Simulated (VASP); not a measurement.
# Ca (Pm-3m) in VASP: relaxation of cell and atoms with r2SCAN

Aim: the relaxation of cell and atoms of Ca with r2SCAN.

All numbers are computed with VASP 6.6.1; they aren't measurements. Logs are shortened: lines on timing, memory, paths and dates and some standing lists are left out, and cuts for length are marked.

## (1) The cell of the first run

The structure is cubic, space group Pm-3m (No. 221). The conventional cell has a = 3.630 Å, b = 3.630 Å, c = 3.630 Å, α = 90.00°, β = 90.00°, γ = 90.00°. Ca (site symmetry m-3m) has 6 Ca at 3.63 Å within 4.8 Å.

This isn't the form of Ca at room conditions, which is fcc.

## (2) Relaxation of cell and atoms, r2SCAN, target pressure 20 GPa, at which the enthalpy is minimised

Contents of POSCAR:

```
Ca
1.0
    3.6300000000      0.0000000000      0.0000000000
    0.0000000000      3.6300000000      0.0000000000
    0.0000000000      0.0000000000      3.6300000000
Ca
1
Direct
    0.0000000000      0.0000000000      0.0000000000
```

Contents of INCAR.step1:

```
PREC     = Accurate       # precision mode
ENCUT    = 550            # plane-wave cutoff, eV
ISMEAR   = -1             # smearing method
SIGMA    = 0.1            # smearing width, eV
LREAL    = F              # projectors in reciprocal space
LASPH    = T              # aspherical terms in the spheres
NELM     = 120            # most SCF steps
GGA      = PE             # functional
ALGO     = Normal         # electronic algorithm
EDIFF    = 1E-5           # SCF threshold, eV
LWAVE    = T              # write WAVECAR
LCHARG   = F              # write CHGCAR
GGA_COMPAT= F            
IBRION   = 2              # ionic algorithm
ISIF     = 3              # what is computed and relaxed
EDIFFG   = -0.005         # ionic threshold
NELMIN   = 4            
NSW      = 100            # ionic steps
```

Contents of INCAR.step2:

```
PREC     = Accurate       # precision mode
ENCUT    = 550            # plane-wave cutoff, eV
EDIFF    = 1E-7           # SCF threshold, eV
ISMEAR   = -1             # smearing method
SIGMA    = 0.1            # smearing width, eV
LREAL    = F              # projectors in reciprocal space
LASPH    = T              # aspherical terms in the spheres
NELM     = 120            # most SCF steps
ALGO     = Normal         # electronic algorithm
ISIF     = 3              # what is computed and relaxed
LWAVE    = F              # write WAVECAR
LCHARG   = F              # write CHGCAR
METAGGA  = R2SCAN         # meta-GGA
LMIXTAU  = T            
IBRION   = 2              # ionic algorithm
NSW      = 60             # ionic steps
EDIFFG   = -0.02          # ionic threshold
PSTRESS  = 200.0        
ISTART   = 1            
GGA_COMPAT= F            
NELMIN   = 4
```

Contents of KPOINTS:

```
Automatic mesh
0
Gamma
  6 6 6
```

Potentials or basis: VASP PAW PBE potentials, release 64 (Ca_sv).

Run with:

```
$ cat potpaw_PBE.64/Ca_sv/POTCAR > POTCAR
$ cp INCAR.step1 INCAR
$ mpirun -np 1 vasp_std > vasp.out
$ cp INCAR.step2 INCAR
$ mpirun -np 1 vasp_std > vasp.out
```

OUTCAR:

```text
PREC = Accurate
   ENCUT = 550
   EDIFF = 1E-7
   ISMEAR = -1
   LREAL = F
   LASPH = T
   NELM = 120
   ISIF = 3
   METAGGA = R2SCAN
   IBRION = 2
   NSW = 60
   EDIFFG = -0.02
   PSTRESS = 200.0
   ISTART = 1
   NELMIN = 4

 ion  position               nearest neighbor table
   1  0.000  0.000  0.000-

  LATTYP: Found a simple cubic cell.
 ALAT       =     3.6300000000

  Lattice vectors:

 A1 = (   3.6300000000,   0.0000000000,   0.0000000000)
 A2 = (   0.0000000000,   3.6300000000,   0.0000000000)
 A3 = (   0.0000000000,   0.0000000000,   3.6300000000)

Analysis of symmetry for initial positions (statically):
=====================================================================
 Subroutine PRICEL returns:
 Original cell was already a primitive cell.

 Routine SETGRP: Setting up the symmetry group for a
 simple cubic supercell.

 Subroutine GETGRP returns: Found 48 space group operations
 (whereof 48 operations were pure point group operations)
 out of a pool of 48 trial point group operations.

The static configuration has the point symmetry O_h .

Analysis of symmetry for dynamics (positions and initial velocities):
=====================================================================
 Subroutine PRICEL returns:
 Original cell was already a primitive cell.

 Routine SETGRP: Setting up the symmetry group for a
 simple cubic supercell.

 Subroutine GETGRP returns: Found 48 space group operations
 (whereof 48 operations were pure point group operations)
 out of a pool of 48 trial point group operations.

The dynamic configuration has the point symmetry O_h .

 Subroutine INISYM returns: Found 48 space group operations
 (whereof 48 operations are pure point group operations),
 and found     1 'primitive' translations

----------------------------------------------------------------------------------------

                                     Primitive cell

  volume of cell :      47.8321

  direct lattice vectors                    reciprocal lattice vectors
     3.630000000  0.000000000  0.000000000     0.275482094  0.000000000  0.000000000
     0.000000000  3.630000000  0.000000000     0.000000000  0.275482094  0.000000000
     0.000000000  0.000000000  3.630000000     0.000000000  0.000000000  0.275482094

  length of vectors
     3.630000000  3.630000000  3.630000000     0.275482094  0.275482094  0.275482094

  position of ions in fractional coordinates (direct lattice)
     0.000000000  0.000000000  0.000000000

  ion indices of the primitive-cell ions
   primitive index   ion index
                 1           1

----------------------------------------------------------------------------------------

 KPOINTS: Automatic mesh

Automatic generation of k-mesh.
 Grid dimensions read from file:
 generate k-points for:    6    6    6

 Generating k-lattice:

  Cartesian coordinates                     Fractional coordinates (reciprocal lattice)
     0.045913682  0.000000000  0.000000000     0.166666667  0.000000000  0.000000000
     0.000000000  0.045913682  0.000000000     0.000000000  0.166666667  0.000000000
     0.000000000  0.000000000  0.045913682     0.000000000  0.000000000  0.166666667

  Length of vectors
     0.045913682  0.045913682  0.045913682

  Shift w.r.t. Gamma in fractional coordinates (k-lattice)
     0.000000000  0.000000000  0.000000000

 Subroutine IBZKPT returns following result:
 ===========================================

 Found     20 irreducible k-points:

 Following reciprocal coordinates:
            Coordinates               Weight
  0.000000  0.000000  0.000000      1.000000
  0.166667  0.000000  0.000000      6.000000
  0.333333  0.000000  0.000000      6.000000
  0.500000  0.000000  0.000000      3.000000
  0.166667  0.166667  0.000000     12.000000
  0.333333  0.166667  0.000000     24.000000
[... 12 lines left out ...]
  0.500000  0.500000  0.333333      6.000000
  0.500000  0.500000  0.500000      1.000000
   k-points           NKPTS =     20   k-points in BZ     NKDIM =     20   number of bands    NBANDS=      9
   number of dos      NEDOS =    301   number of ions     NIONS =      1
   total plane-waves  NPLWV =  21952
   dimension x,y,z NGX =    28 NGY =   28 NGZ =   28
   dimension x,y,z NGXF=    56 NGYF=   56 NGZF=   56
   ions per type =               1
   NGX,Y,Z   is equivalent  to a cutoff of  12.82, 12.82, 12.82 a.u.
   NGXF,Y,Z  is equivalent  to a cutoff of  25.65, 25.65, 25.65 a.u.
 SYSTEM =  unknown system
   PREC   = accura    normal or accurate (medium, high low for compatibility)
   ISTART =      1    job   : 0-new  1-cont  2-samecut
   ICHARG =      0    charge: 1-file 2-atom 10-const
   ISPIN  =      1    spin polarized calculation?
   LNONCOLLINEAR =      F non collinear calculations
   LSORBIT =      F    spin-orbit coupling
   LASPH  =      T    aspherical Exc in radial PAW
   ENCUT  =  550.0 eV  40.42 Ry    6.36 a.u.   6.94  6.94  6.94*2*pi/ulx,y,z
   NELM   =    120;   NELMIN=  4; NELMDL=  0     # of ELM steps
   EDIFF  = 0.1E-06   stopping-criterion for ELM
   LREAL  =      F    real-space projection
   EDIFFG = -.2E-01   stopping-criterion for IOM
   NSW    =     60    number of steps for IOM
   IBRION =      2    ionic relax: 0-MD 1-quasi-New 2-CG
   NFREE  =      1    steps in history (QN), initial steepest desc. (CG)
   ISIF   =      3    stress and relaxation
   ISYM   =      2    0-nonsym 1-usesym 2-fastsym
   POTIM  = 0.5000    time-step for ionic-motion
   TEBEG  =    0.0;   TEEND  =   0.0 temperature during run
   PSTRESS=  200.0 pullay stress
   NELECT =      10.0000    total number of electrons
   NUPDOWN=      -1.0000    fix difference up-down
   EMIN   =  10.00;   EMAX   =-10.00  energy-range for DOS
   EFERMI =   0.00;   METHOD = LEGACY
   ISMEAR =    -1;   SIGMA  =   0.10  broadening in eV -4-tet -1-fermi 0-gaus
   EFERMI_NEDOS =   21; number of points for ismear=-14 and -15
   IALGO  =     38    algorithm
   IMIX   =      4    mixing-type and parameters
     AMIX     =   0.40;   BMIX     =  1.00
     AMIX_MAG =   1.60;   BMIX_MAG =  1.00
  volume/ion in A,a.u.               =      47.83       322.79
  Fermi-wavevector in a.u.,A,eV,Ry     =   0.971631  1.836117 12.844819  0.944068
  Thomas-Fermi vector in A             =   2.101864
   LORBIT       =      0    0 simple, 1 ext, 2 COOP (PROOUT), +10 PAW based schemes
   METAGGA = R2SCAN    functional components
   LHFCALC =     F    Hartree Fock is set to
   AEXX    =    0.0000 exact exchange contribution
   IVDW    =     0    specifies the selected vdW correction
   LEPSILON=     F    determine dielectric tensor
   LRPA    =     F    only Hartree local field effects (RPA)
 conjugate gradient relaxation of ions
 non-spin polarized calculation
  energy-cutoff  :      550.00
  volume of cell :       47.83
 maximum number of plane-waves:      1418
 NGX is ok and might be reduce to    28

--------------------------------------- Ionic step        1  -------------------------------------------

 number of electron      10.0000005 magnetization

 Free energy of the ion-electron system (eV)
  ---------------------------------------------------
  ext. energy  EPLUGINS =         0.00000000
  ---------------------------------------------------
  free energy    TOTEN  =        -6.64180169 eV

  energy without entropy =       -6.61551309  energy(sigma->0) =       -6.62865739

 E-fermi :   1.4321     XC(G=0):  -7.7859

 val. band max:        1.2795909760   @ k =   0.5000   0.3333   0.1667
 cond. band min:       1.4449762240   @ k =   0.5000   0.5000   0.1667
 fundamental gap:      0.1653852480
 Fermi energy:         1.4320572026

 k-point     1 :       0.0000    0.0000    0.0000
  band No.  band energies     occupation
      1     -42.7782      2.00000
      2     -22.8008      2.00000
      3     -22.8008      2.00000
      4     -22.8008      2.00000
      5      -2.4769      2.00000
      6       2.5456      0.00003
      7       2.5456      0.00003
      8       5.6009      0.00000
      9       5.6009      0.00000

 k-point     2 :       0.1667    0.0000    0.0000
  band No.  band energies     occupation
      1     -42.7752      2.00000
      2     -22.8396      2.00000
      3     -22.7975      2.00000
      4     -22.7975      2.00000
      5      -2.0981      2.00000
      6       2.5693      0.00002
      7       2.6598      0.00001
      8       5.2464      0.00000
      9       5.2464      0.00000
[... 429 lines left out ...]
  FREE ENERGIE OF THE ION-ELECTRON SYSTEM (eV)
  ---------------------------------------------------
  free  energy   TOTEN  =        -5.8436920847 eV

  energy  without entropy=       -5.8369663078  energy(sigma->0) =       -5.84032920

  enthalpy is  TOTEN    =        -2.9853990065 eV   P V=        2.8582930782

--------------------------------------- Ionic step        7  -------------------------------------------

 number of electron      10.0000000 magnetization

 Free energy of the ion-electron system (eV)
  ---------------------------------------------------
  ext. energy  EPLUGINS =         0.00000000
  ---------------------------------------------------
  free energy    TOTEN  =        -5.83237668 eV

  energy without entropy =       -5.82570702  energy(sigma->0) =       -5.82904185

 E-fermi :   5.0051     XC(G=0): -10.5122

 val. band max:        4.6916919301   @ k =   0.5000   0.1667   0.0000
 cond. band min:       5.0197451230   @ k =   0.5000   0.5000   0.5000
 fundamental gap:      0.3280531929
 Fermi energy:         5.0050625566

 k-point     1 :       0.0000    0.0000    0.0000
  band No.  band energies     occupation
      1     -38.2489      2.00000
      2     -17.6994      2.00000
      3     -17.6994      2.00000
      4     -17.6994      2.00000
      5       0.3829      2.00000
      6       5.6614      0.00282
      7       5.6614      0.00282
      8      11.9552      0.00000
      9      11.9552      0.00000

 k-point     2 :       0.1667    0.0000    0.0000
  band No.  band energies     occupation
      1     -38.1980      2.00000
      2     -18.0689      2.00000
      3     -17.6668      2.00000
      4     -17.6668      2.00000
      5       1.0797      2.00000
      6       5.8843      0.00030
      7       6.1720      0.00002
      8      11.1261      0.00000
      9      11.1261      0.00000
[... 236 lines left out ...]
 POSITION                                       TOTAL-FORCE (eV/Angst)
 -----------------------------------------------------------------------------------
      0.00000      0.00000      0.00000         0.000000      0.000000      0.000000
 -----------------------------------------------------------------------------------
    total drift:                               -0.000000     -0.000000     -0.000000

  FREE ENERGIE OF THE ION-ELECTRON SYSTEM (eV)
  ---------------------------------------------------
  free  energy   TOTEN  =        -5.8323766796 eV

  energy  without entropy=       -5.8257070233  energy(sigma->0) =       -5.82904185

  enthalpy is  TOTEN    =        -2.9854754614 eV   P V=        2.8469012183

 reached required accuracy - stopping structural energy minimisation
```

It took 3.5 min on 1 thread of Intel Xeon 8481C, shared host; peak memory 0.18 GiB.

What came out:

| Quantity | Value |
| --- | --- |
| Free energy | -5.8324 eV |
| Relaxed volume | 22.81 Å³/atom |
| Relaxed cell | a = 2.836 Å, b = 2.836 Å, c = 2.836 Å, α = 90.00°, β = 90.00°, γ = 90.00° |
| Space group after relaxing (to 0.1 Å) | Pm-3m (No. 221) |
| Energy change on relaxing (the run minimises the enthalpy) | +809.4 meV/atom |
| Ionic steps | 7 |
| Pressure after relaxing | 20.0 GPa |
| Band gap on the k mesh | zero (filled and empty bands touch) |

The path:
```
step  energy change (eV)  largest force (eV/Å)  pressure (GPa)  volume (Å³)
   1              0.0000                0.0000           -0.96        47.83
   2              2.2372                0.0000           57.54        16.27
   3              0.7405                0.0000           18.37        23.38
   4              0.7957                0.0000           19.68        22.92
   5              0.8437                0.0000           20.83        22.54
   6              0.7981                0.0000           19.73        22.90
   7              0.8094                0.0000           20.00        22.81
```

Final structure:
```cif
data_structure
_symmetry_space_group_name_H-M 'P 1'
_symmetry_Int_Tables_number 1
_cell_length_a 2.8359
_cell_length_b 2.8359
_cell_length_c 2.8359
_cell_angle_alpha 90.000
_cell_angle_beta 90.000
_cell_angle_gamma 90.000
_cell_volume 22.81
loop_
_atom_site_label
_atom_site_type_symbol
_atom_site_fract_x
_atom_site_fract_y
_atom_site_fract_z
_atom_site_occupancy
Ca1 Ca 0.00000 0.00000 0.00000 1
```

Caveat: the cell is relaxed towards a set pressure, so the run minimises the enthalpy, not the energy; the volume moved by over 15 % at a fixed basis, so the end points are rough; the PAW data sets were made with another functional, which shifts forces and pressure a little.

The gap in the log of VASP goes by the Fermi energy; the results here count the filled bands.